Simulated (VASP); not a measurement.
## MoSe2: single point with PBE+D3(BJ)

System: MoSe2, a slab with vacuum.

```
Mo Se
1.0
     3.18000    0.00000    0.00000
    -1.59000    2.75396    0.00000
     0.00000    0.00000   32.00000
Mo Se
1 2
Direct
  0.00000 0.00000 0.50000
  0.33333 0.66667 0.55542
  0.66667 0.33333 0.44458
```

```json
{"Program": "VASP 6.6.1", "Task": "single point", "Functional": "PBE", "Dispersion": "D3(BJ)", "Potentials or basis": "VASP PAW PBE potentials, release 64 (Mo_sv, Se)", "Cutoff": "400 eV", "k mesh": "15 × 15 × 1", "Occupations": "gaussian, width 0.1 eV", "Spin": "no spin polarisation"}
```

The largest force is 0.166 eV/Å, the band gap on the k mesh is zero (bands 13 and 14 overlap by 0.28 eV) and the dispersion energy per atom is -0.363 eV.

Forces in eV/Å, atoms in the order of the input:
```
Mo   0.000  0.000  0.000
Se   0.000  0.000 -0.166
Se   0.000  0.000  0.166
```

Levels at points of the mesh, in eV from the Fermi level:
```
           k point  band 11  band 12  band 13  band 14  band 15  band 16
(0.00, 0.00, 0.00)    -1.57    -0.51    -0.51     1.07     1.07     3.53
```

It took 2.2 min on 1 thread of Intel Xeon 8481C (shared host), peak memory 0.37 GiB.
